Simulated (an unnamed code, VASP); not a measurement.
**Zn: VASP beside the unnamed code**

POSCAR

```
Zn
1.0
   -1.5690370000      1.5690370000      1.5690370000
    1.5690370000     -1.5690370000      1.5690370000
    1.5690370000      1.5690370000     -1.5690370000
Zn
1
Direct
    0.0000000000      0.0000000000      0.0000000000
```

INCAR.step1

```
ALGO = Normal
EDIFF = 1E-5
ENCUT = 600
GGA = PE
ISMEAR = -1
LASPH = True
LCHARG = False
LREAL = False
LWAVE = True
NBANDS = 12
NELM = 80
PREC = Accurate
SIGMA = 0.05
```

Contents of INCAR.step2:

```
AEXX = 1.0
AGGAC = 0.0
ALDAC = 0.0
ALGO = Normal
EDIFF = 1E-6
EDIFFG = -0.01
ENCUT = 600
GGA = PE
IBRION = 2
ISIF = 3
ISMEAR = -1
ISTART = 1
LASPH = True
LCHARG = False
LHFCALC = True
LREAL = False
LWAVE = False
NELM = 80
NSW = 60
PREC = Accurate
PRECFOCK = Normal
SIGMA = 0.05
```

File KPOINTS:

```
k-points
0
Gamma
  6 6 6
```

File input.yaml:

```yaml
crystal:
  lattice:
    - [-1.569037, 1.569037, 1.569037]
    - [1.569037, -1.569037, 1.569037]
    - [1.569037, 1.569037, -1.569037]
  atoms:
    - { symbol: Zn, position: [0.0, 0.0, 0.0] }
hamiltonian:
  xc: hf
  pseudopotentials: { kind: paw }
kpoints:
  mp_grid: { grid: [6, 6, 6] }
scf:
  occupations: { method: fermi_dirac, width: 0.05 }
output:
  forces: true
  stress: true
  eigenvalues: true
relax:
  f_tol: 0.01
  max_steps: 40
  cell: { stress_tol: 0.05 }
```

Alike in both runs: task relaxation of cell and atoms; functional HF; k mesh 6 × 6 × 6; occupations fermi-dirac, width 0.05 eV; no spin polarisation.

|  | VASP | unnamed code |
| --- | --- | --- |
| version | VASP 6.6.1 | unnamed code |
| potentials or method | VASP PAW PBE potentials, release 64 (Zn) | unnamed-code PAW |
| plane-wave cutoff (eV) | 600 | 420 |
| valence electrons in the cell | 12 | 12 |

VASP gave:

* gap on the k mesh at the Fermi level, each at its own relaxed structure (eV): none
* relaxed volume (Å³/atom): 18.39
* relaxed cell length with the largest relative difference (Å): 2.880

Question: Estimate the unnamed code's values.

Answer: gap on the k mesh at the Fermi level, each at its own relaxed structure (eV): none; relaxed volume (Å³/atom): 18.35; relaxed cell length with the largest relative difference (Å): 2.878.

VASP's potentials were made for PBE, not for HF. A gap of «none» marks a metal or a gap that the smearing closes.

The k mesh is coarse, so the values compare programs but aren't converged. Noted on VASP's run: the volume moved by over 15 %. Noted on the unnamed code's run: the volume moved by over 15 %; the plane-wave basis is chosen anew once the cell has moved, so the energies of steps on either side of that aren't comparable.

How long it took:

|  | VASP | unnamed code |
| --- | --- | --- |
| wall time | not given | 50 s |
| run on | 1 core | 2 threads |
| processor | Intel Xeon Platinum 8259CL (Skylake/Cascade Lake) | Intel Xeon Platinum 8223CL (Skylake/Cascade Lake) |
| launch command | `mpirun -np 1 vasp_std > vasp.out` | `dft run input.yaml --threads 2 --pin off --max-ram 5632MiB --backend cpu --events-out ev --progress --plain --runs-dir out` |

Each run was timed once on a shared host, so it is rough. The unnamed code's time covers its whole relaxation, of 7 steps. The unnamed code was a development build.
